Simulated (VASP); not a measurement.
# RbBr (P1) in VASP: a series of runs

The runs below take RbBr through single point, with PBE.

Everything below comes from runs of VASP 6.6.1. Logs are shortened: lines on timing, memory, paths and dates and some standing lists are left out, and cuts for length are marked.

**1. The cell of the first run**

The typed cell holds 4 atoms: a = 9.693 Å, b = 4.847 Å, c = 4.847 Å, α = 60.00°, β = 60.00°, γ = 60.00°.

**2. Single point, PBE**

File INCAR:

```
SYSTEM = RbBr
PREC = Accurate ; ENCUT = 520
EDIFF = 1E-7 ; ISMEAR = -1
SIGMA = 0.08 ; LREAL = .FALSE.
LASPH = .TRUE. ; NELM = 60
ALGO = Normal ; ISIF = 2
LWAVE = .FALSE. ; LCHARG = .TRUE.
GGA = PE ; LELF = .TRUE.
LVHAR = .TRUE. ; NBANDS = 24
```

File KPOINTS:

```
regular mesh
0
G
  3 5 5
  0 0 0
```

File POSCAR:

```
RbBr
1.0
    0.0000000000      6.8540000000      6.8540000000
    3.4270000000      0.0000000000      3.4270000000
    3.4270000000      3.4270000000      0.0000000000
Rb Br
2 2
Direct
   -0.0009659323     -0.0066059235     -0.0100124015
    0.5142245404     -0.0016723081      0.0058847388
    0.2493863437      0.5112217683      0.4912707908
    0.7390488036      0.4973990371      0.5242475926
```

Potentials or basis: VASP PAW PBE potentials, release 64 (Rb_sv, Br).

Run with:

```console
> cat potpaw_PBE.64/Rb_sv/POTCAR potpaw_PBE.64/Br/POTCAR > POTCAR
> mpirun -np 1 vasp_std > vasp.out
```

OUTCAR:

```text
SYSTEM = RbBr
   PREC = Accurate
   ENCUT = 520
   EDIFF = 1E-7
   ISMEAR = -1
   LREAL = .FALSE.
   LASPH = .TRUE.
   NELM = 60
   ISIF = 2
   GGA = PE

 ion  position               nearest neighbor table
   1  0.999  0.993  0.990-   3 3.36   4 3.38   3 3.44   4 3.48   3 3.49   4 3.56   2 4.65   2 4.79
                             2 4.82   2 4.89   2 4.91   2 5.04
   2  0.514  0.998  0.006-   4 3.25   4 3.32   4 3.37   3 3.42   3 3.49   3 3.58   1 4.65   1 4.79
                             1 4.82   1 4.89   1 4.91   1 5.04
   3  0.249  0.511  0.491-   1 3.36   2 3.42   1 3.44   2 3.49   1 3.49   2 3.58
   4  0.739  0.497  0.524-   2 3.25   2 3.32   2 3.37   1 3.38   1 3.48   1 3.56

  LATTYP: Found a trigonal (rhomboedric) cell.
 ALAT       =     8.3944013485
 COS(alpha) =     0.8333333333

  Lattice vectors:

 A1 = (   3.4270000000,  -3.4270000000,  -6.8540000000)
 A2 = (   6.8540000000,  -3.4270000000,  -3.4270000000)
 A3 = (   3.4270000000,  -6.8540000000,  -3.4270000000)

Analysis of symmetry for initial positions (statically):
=====================================================================
 Subroutine PRICEL returns:
 Original cell was already a primitive cell.

 Routine SETGRP: Setting up the symmetry group for a
 trigonal (rhombohedral) supercell.

 Subroutine GETGRP returns: Found  1 space group operations
 (whereof  1 operations were pure point group operations)
 out of a pool of 12 trial point group operations.

The static configuration has the point symmetry C_1 .

Analysis of symmetry for dynamics (positions and initial velocities):
=====================================================================
 Subroutine PRICEL returns:
 Original cell was already a primitive cell.

 Routine SETGRP: Setting up the symmetry group for a
 trigonal (rhombohedral) supercell.

 Subroutine GETGRP returns: Found  1 space group operations
 (whereof  1 operations were pure point group operations)
 out of a pool of 12 trial point group operations.

The dynamic configuration has the point symmetry C_1 .

 Subroutine INISYM returns: Found  1 space group operations
 (whereof  1 operations are pure point group operations),
 and found     1 'primitive' translations

----------------------------------------------------------------------------------------

                                     Primitive cell

  volume of cell :     160.9913

  direct lattice vectors                    reciprocal lattice vectors
     0.000000000  6.854000000  6.854000000    -0.072950102  0.072950102  0.072950102
     3.427000000  0.000000000  3.427000000     0.145900204 -0.145900204  0.145900204
     3.427000000  3.427000000  0.000000000     0.145900204  0.145900204 -0.145900204

  length of vectors
     9.693019757  4.846509878  4.846509878     0.126353283  0.252706567  0.252706567

  position of ions in fractional coordinates (direct lattice)
     0.999034068  0.993394077  0.989987599
     0.514224540  0.998327692  0.005884739
     0.249386344  0.511221768  0.491270791
     0.739048804  0.497399037  0.524247593

  ion indices of the primitive-cell ions
   primitive index   ion index
                 1           1
                 2           2
                 3           3
                 4           4

----------------------------------------------------------------------------------------

 KPOINTS: regular mesh

Automatic generation of k-mesh.
 Grid dimensions read from file:
 generate k-points for:    3    5    5

 Generating k-lattice:

  Cartesian coordinates                     Fractional coordinates (reciprocal lattice)
    -0.024316701  0.024316701  0.024316701     0.333333333  0.000000000  0.000000000
     0.029180041 -0.029180041  0.029180041     0.000000000  0.200000000  0.000000000
     0.029180041  0.029180041 -0.029180041     0.000000000  0.000000000  0.200000000

  Length of vectors
     0.042117761  0.050541313  0.050541313

  Shift w.r.t. Gamma in fractional coordinates (k-lattice)
     0.000000000  0.000000000  0.000000000

 -----------------------------------------------------------------------------
|                                                                             |
|           W    W    AA    RRRRR   N    N  II  N    N   GGGG   !!!           |
|           W    W   A  A   R    R  NN   N  II  NN   N  G    G  !!!           |
|           W    W  A    A  R    R  N N  N  II  N N  N  G       !!!           |
|           W WW W  AAAAAA  RRRRR   N  N N  II  N  N N  G  GGG   !            |
|           WW  WW  A    A  R   R   N   NN  II  N   NN  G    G                |
|           W    W  A    A  R    R  N    N  II  N    N   GGGG   !!!           |
|                                                                             |
|     Your reciprocal lattice and k-lattice belong to different lattice       |
|     classes:                                                                |
|                                                                             |
|        The reciprocal lattice is rhombohedral (trigonal),                   |
|        whereas your k-lattice is base-centered monoclinic.                  |
|                                                                             |
|     Results are often still useful ...                                      |
|                                                                             |
 -----------------------------------------------------------------------------

 WARNING: IBZKPT: internal override: KBLOWUP is changed to .FALSE.
      ... skipping the blow-up phase ...

 Subroutine IBZKPT returns following result:
 ===========================================

 Found     38 irreducible k-points:

 Following reciprocal coordinates:
            Coordinates               Weight
  0.000000  0.000000  0.000000      1.000000
  0.333333  0.000000  0.000000      2.000000
  0.000000  0.200000  0.000000      2.000000
  0.333333  0.200000  0.000000      2.000000
 -0.333333  0.200000  0.000000      2.000000
  0.000000  0.400000  0.000000      2.000000
[... 16 lines left out ...]
 -0.333333 -0.200000  0.200000      2.000000
  0.000000  0.000000  0.400000      2.000000
 [... further k-points ...]
   k-points           NKPTS =     38   k-points in BZ     NKDIM =     38   number of bands    NBANDS=     24
   number of dos      NEDOS =    301   number of ions     NIONS =      4
   total plane-waves  NPLWV =  93312
   dimension x,y,z NGX =    72 NGY =   36 NGZ =   36
   dimension x,y,z NGXF=   144 NGYF=   72 NGZF=   72
   ions per type =               2   2
   NGX,Y,Z   is equivalent  to a cutoff of  12.35, 12.35, 12.35 a.u.
   NGXF,Y,Z  is equivalent  to a cutoff of  24.70, 24.70, 24.70 a.u.
 SYSTEM =  RbBr
   PREC   = accura    normal or accurate (medium, high low for compatibility)
   ISTART =      0    job   : 0-new  1-cont  2-samecut
   ICHARG =      2    charge: 1-file 2-atom 10-const
   ISPIN  =      1    spin polarized calculation?
   LNONCOLLINEAR =      F non collinear calculations
   LSORBIT =      F    spin-orbit coupling
   LASPH  =      T    aspherical Exc in radial PAW
   ENCUT  =  520.0 eV  38.22 Ry    6.18 a.u.  18.02  9.01  9.01*2*pi/ulx,y,z
   NELM   =     60;   NELMIN=  2; NELMDL= -5     # of ELM steps
   EDIFF  = 0.1E-06   stopping-criterion for ELM
   LREAL  =      F    real-space projection
   EDIFFG = 0.1E-05   stopping-criterion for IOM
   NSW    =      0    number of steps for IOM
   IBRION =     -1    ionic relax: 0-MD 1-quasi-New 2-CG
   NFREE  =      0    steps in history (QN), initial steepest desc. (CG)
   ISIF   =      2    stress and relaxation
   ISYM   =      2    0-nonsym 1-usesym 2-fastsym
   POTIM  = 0.5000    time-step for ionic-motion
   TEBEG  =    0.0;   TEEND  =   0.0 temperature during run
   PSTRESS=    0.0 pullay stress
   NELECT =      32.0000    total number of electrons
   NUPDOWN=      -1.0000    fix difference up-down
   EMIN   =  10.00;   EMAX   =-10.00  energy-range for DOS
   EFERMI =   0.00;   METHOD = LEGACY
   ISMEAR =    -1;   SIGMA  =   0.08  broadening in eV -4-tet -1-fermi 0-gaus
   EFERMI_NEDOS =   21; number of points for ismear=-14 and -15
   IALGO  =     38    algorithm
   IMIX   =      4    mixing-type and parameters
     AMIX     =   0.40;   BMIX     =  1.00
     AMIX_MAG =   1.60;   BMIX_MAG =  1.00
  volume/ion in A,a.u.               =      40.25       271.61
  Fermi-wavevector in a.u.,A,eV,Ry     =   0.955412  1.805467 12.419564  0.912812
  Thomas-Fermi vector in A             =   2.084247
   LORBIT       =      0    0 simple, 1 ext, 2 COOP (PROOUT), +10 PAW based schemes
   GGA     = PE    functional components
   LHFCALC =     F    Hartree Fock is set to
   AEXX    =    0.0000 exact exchange contribution
   IVDW    =     0    specifies the selected vdW correction
   LEPSILON=     F    determine dielectric tensor
   LRPA    =     F    only Hartree local field effects (RPA)
 non-spin polarized calculation
  energy-cutoff  :      520.00
  volume of cell :      160.99
 maximum number of plane-waves:      4364
   NGX = 35   NGY = 17   NGZ = 17

 number of electron      32.0000000 magnetization

 Free energy of the ion-electron system (eV)
  ---------------------------------------------------
  ext. energy  EPLUGINS =         0.00000000
  ---------------------------------------------------
  free energy    TOTEN  =       -12.15215548 eV

  energy without entropy =      -12.15215548  energy(sigma->0) =      -12.15215548

 E-fermi :   0.1646     XC(G=0):  -7.2305

 val. band max:       -1.7040089980   @ k =   0.0000   0.0000   0.0000
 cond. band min:       2.6051938072   @ k =   0.0000   0.0000   0.0000
 fundamental gap:      4.3092028052
 Fermi energy:         0.1646184863

 k-point     1 :       0.0000    0.0000    0.0000
  band No.  band energies     occupation
      1     -26.2283      2.00000
      2     -26.0968      2.00000
      3     -14.0757      2.00000
      4     -13.8399      2.00000
      5     -10.3129      2.00000
      6     -10.3095      2.00000
[... 16 lines left out ...]
     23       6.4270      0.00000
     24       6.4758      0.00000

 k-point     2 :       0.3333    0.0000    0.0000
  band No.  band energies     occupation
      1     -26.2282      2.00000
      2     -26.0970      2.00000
      3     -14.0743      2.00000
      4     -13.8414      2.00000
      5     -10.3130      2.00000
      6     -10.3097      2.00000
[... 16 lines left out ...]
     23       6.7505      0.00000
     24       6.7834      0.00000

 k-point     3 :       0.0000    0.2000    0.0000
  band No.  band energies     occupation
      1     -26.2263      2.00000
      2     -26.0947      2.00000
      3     -14.0685      2.00000
      4     -13.8314      2.00000
      5     -10.3490      2.00000
      6     -10.3238      2.00000
[... 16 lines left out ...]
     23       6.9657      0.00000
     24       7.0186      0.00000

 k-point     4 :       0.3333    0.2000    0.0000
  band No.  band energies     occupation
      1     -26.2262      2.00000
      2     -26.0947      2.00000
      3     -14.0685      2.00000
      4     -13.8314      2.00000
      5     -10.3564      2.00000
      6     -10.3222      2.00000
[... 16 lines left out ...]
     23       6.6896      0.00000
     24       7.0070      0.00000

 k-point     5 :      -0.3333    0.2000    0.0000
  band No.  band energies     occupation
      1     -26.2262      2.00000
      2     -26.0948      2.00000
      3     -14.0688      2.00000
      4     -13.8314      2.00000
      5     -10.3423      2.00000
      6     -10.3242      2.00000
[... 451 lines left out ...]
 k-point    22 :       0.3333   -0.2000    0.2000
  band No.  band energies     occupation
      1     -26.2235      2.00000
      2     -26.0918      2.00000
      3     -14.0617      2.00000
      4     -13.8171      2.00000
      5     -10.3726      2.00000
      6     -10.3623      2.00000
[... 16 lines left out ...]
     23       7.4124      0.00000
     24       7.4487      0.00000

 k-point    23 :      -0.3333   -0.2000    0.2000
  band No.  band energies     occupation
      1     -26.2235      2.00000
      2     -26.0918      2.00000
      3     -14.0616      2.00000
      4     -13.8172      2.00000
      5     -10.3716      2.00000
      6     -10.3630      2.00000
[... 16 lines left out ...]
     23       7.4123      0.00000
     24       7.4666      0.00000

 k-point    24 :       0.0000    0.0000    0.4000
  band No.  band energies     occupation
      1     -26.2228      2.00000
      2     -26.0912      2.00000
      3     -14.0646      2.00000
      4     -13.8073      2.00000
      5     -10.4287      2.00000
      6     -10.3523      2.00000
[... 16 lines left out ...]
     23       7.2579      0.00000
     24       7.5526      0.00000

 [... further k-points ...]

------------------------ aborting loop because EDIFF is reached ----------------------------------------

  FORCE on cell =-STRESS in cart. coord.  units (eV):
  Direction    XX          YY          ZZ          XY          YZ          ZX
  --------------------------------------------------------------------------------------
  -------------------------------------------------------------------------------------
  Total        1.0986643      1.1678131      1.2262495      0.0074095     -0.0364235      0.0246118
  in kB       10.9338548     11.6220198     12.2035766      0.0737390     -0.3624848      0.2449353
  external PRESSURE =      11.5864837 kB  Pullay stress =       0.0000000 kB

 VOLUME and BASIS-vectors are now :
 -----------------------------------------------------------------------------
  energy-cutoff  :      520.00
  volume of cell :      160.99
      direct lattice vectors                 reciprocal lattice vectors
     0.000000000  6.854000000  6.854000000    -0.072950102  0.072950102  0.072950102
     3.427000000  0.000000000  3.427000000     0.145900204 -0.145900204  0.145900204
     3.427000000  3.427000000  0.000000000     0.145900204  0.145900204 -0.145900204

 POSITION                                       TOTAL-FORCE (eV/Angst)
 -----------------------------------------------------------------------------------
      6.79705     10.24007     10.25174         0.060874      0.099940      0.060962
      3.44144      3.54466      6.94576         0.081207     -0.206391     -0.251132
      3.43554      3.39288      3.46125        -0.016514      0.043738     -0.036200
      3.50118      6.86204      6.77003        -0.125567      0.062713      0.226371
 -----------------------------------------------------------------------------------
    total drift:                                0.000043      0.000072     -0.000049

  FREE ENERGIE OF THE ION-ELECTRON SYSTEM (eV)
  ---------------------------------------------------
  free  energy   TOTEN  =       -12.1521554797 eV

  energy  without entropy=      -12.1521554796  energy(sigma->0) =      -12.15215548
```

Run time: 2.6 min. Hardware: 1 thread of AMD EPYC 7R13 (Zen 3), shared host; peak memory 0.32 GiB.

Results:

```yaml
Free_energy: -12.1522 eV
Pressure: 1.2 GPa
Largest_force: 0.335 eV/Å
Band_gap_on_the_k_mesh: 4.31 eV
```

Forces in eV/Å, atoms in the order of the input:
```
Rb   0.061  0.100  0.061
Rb   0.081 -0.206 -0.251
Br  -0.017  0.044 -0.036
Br  -0.126  0.063  0.226
```

[end of part 1 of 2]
